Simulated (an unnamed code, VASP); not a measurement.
# Two plane-wave programs on WSe2

File INCAR:

```
SYSTEM = WSe2
PREC     = Accurate       ! precision mode
ENCUT    = 600            ! plane-wave cutoff, eV
EDIFF    = 1E-6           ! SCF threshold, eV
ISMEAR   = 0              ! smearing method
SIGMA    = 0.02           ! smearing width, eV
LREAL    = .False.        ! projectors in reciprocal space
LASPH    = .True.         ! aspherical terms in the spheres
NELM     = 80             ! most SCF steps
ALGO     = Normal         ! electronic algorithm
ISIF     = 3              ! what is computed and relaxed
LWAVE    = .False.        ! write WAVECAR
LCHARG   = .False.        ! write CHGCAR
GGA      = PE             ! functional
IBRION   = 2              ! ionic algorithm
NSW      = 100            ! ionic steps
EDIFFG   = -0.01          ! ionic threshold
```

File KPOINTS:

```
regular mesh
0
Gamma
  12 12 1
  0 0 0
```

Contents of POSCAR:

```
WSe2
1.0
    3.3181158941      0.0000000000      0.0000000000
   -1.6590579470      2.8735726570      0.0000000000
    0.0000000000      0.0000000000     29.7394474100
W Se
3 6
Direct
    0.6666666700      0.3333333300      0.0000000000
    0.3333333300      0.6666666700      0.7704474400
    0.3333333300      0.6666666700      0.2295525600
    0.3333333300      0.6666666700      0.0559251100
    0.6666666700      0.3333333300      0.8263670200
    0.6666666700      0.3333333300      0.2854460400
    0.3333333300      0.6666666700      0.9440748900
    0.6666666700      0.3333333300      0.7145539600
    0.6666666700      0.3333333300      0.1736329800
```

Input for the unnamed code:

```yaml
crystal:
  lattice:
    - [3.3181158941, 0.0, 0.0]
    - [-1.659057947, 2.873572657, 0.0]
    - [0.0, 0.0, 29.73944741]
  atoms:
    - { symbol: W, position: [0.66666667, 0.33333333, 0.0] }
    - { symbol: W, position: [0.33333333, 0.66666667, 0.77044744] }
    - { symbol: W, position: [0.33333333, 0.66666667, 0.22955256] }
    - { symbol: Se, position: [0.33333333, 0.66666667, 0.05592511] }
    - { symbol: Se, position: [0.66666667, 0.33333333, 0.82636702] }
    - { symbol: Se, position: [0.66666667, 0.33333333, 0.28544604] }
    - { symbol: Se, position: [0.33333333, 0.66666667, 0.94407489] }
    - { symbol: Se, position: [0.66666667, 0.33333333, 0.71455396] }
    - { symbol: Se, position: [0.66666667, 0.33333333, 0.17363298] }
basis:
  ecutwfc: 420
kpoints:
  mp_grid: { grid: [12, 12, 1] }
hamiltonian:
  xc: pbe
scf:
  occupations: { method: gaussian, width: 0.02 }
output:
  forces: true
  stress: true
  eigenvalues: true
  write_density: true
  write_potential: true
  elf: true
  volumetric_format: npy
relax:
  adjacent_minimum: "off"
  f_tol: 0.01
  max_steps: 80
  cell: { stress_tol: 0.05 }
```

Alike in both runs: task relaxation of cell and atoms; functional PBE; k mesh 12 × 12 × 1; occupations gaussian, width 0.02 eV; no spin polarisation.

|  | VASP | unnamed code |
| --- | --- | --- |
| version | VASP 6.6.1 | unnamed code |
| potentials or method | VASP PAW PBE potentials, release 64 (W_sv, Se) | scalar-relativistic, plane waves, PAW |
| plane-wave cutoff (eV) | 600 | 420 |
| valence electrons in the cell | 78 | 138 |

VASP gave:

* gap on the k mesh at the Fermi level, each at its own relaxed structure (eV): 1.50
* relaxed volume (Å³/atom): 34.22
* relaxed length of the cell vector where the two differ most in proportion (Å): 32.212

Problem. Estimate the unnamed code's values.

Solution. gap on the k mesh at the Fermi level, each at its own relaxed structure (eV): 1.53; relaxed volume (Å³/atom): 32.91; relaxed length of the cell vector where the two differ most in proportion (Å): 31.021.

VASP's potentials hold 78 valence electrons a cell and the unnamed code's 138, so a difference there can come from the potentials and not from the codes. The unnamed code's warnings: xc potential rough in thin density.

Spin-orbit coupling is off throughout.

Cost of the runs:

|  | unnamed code | VASP |
| --- | --- | --- |
| wall time | 11 min | not given |
| run on | 1 thread | 1 core |
| processor | Intel Xeon Platinum 8488C (Sapphire Rapids) | Intel Xeon 6975P-C (Granite Rapids) |
| launch command | `dft run input.yaml --threads 1 --pin off --max-ram 2560MiB --backend cpu --events-out ev --progress --plain --runs-dir out` | `mpirun -np 1 vasp_std > vasp.out` |

Each time is that of a single run on a shared host, so it is rough. The unnamed code's time covers its whole relaxation, of 9 steps. The unnamed code was a development build.
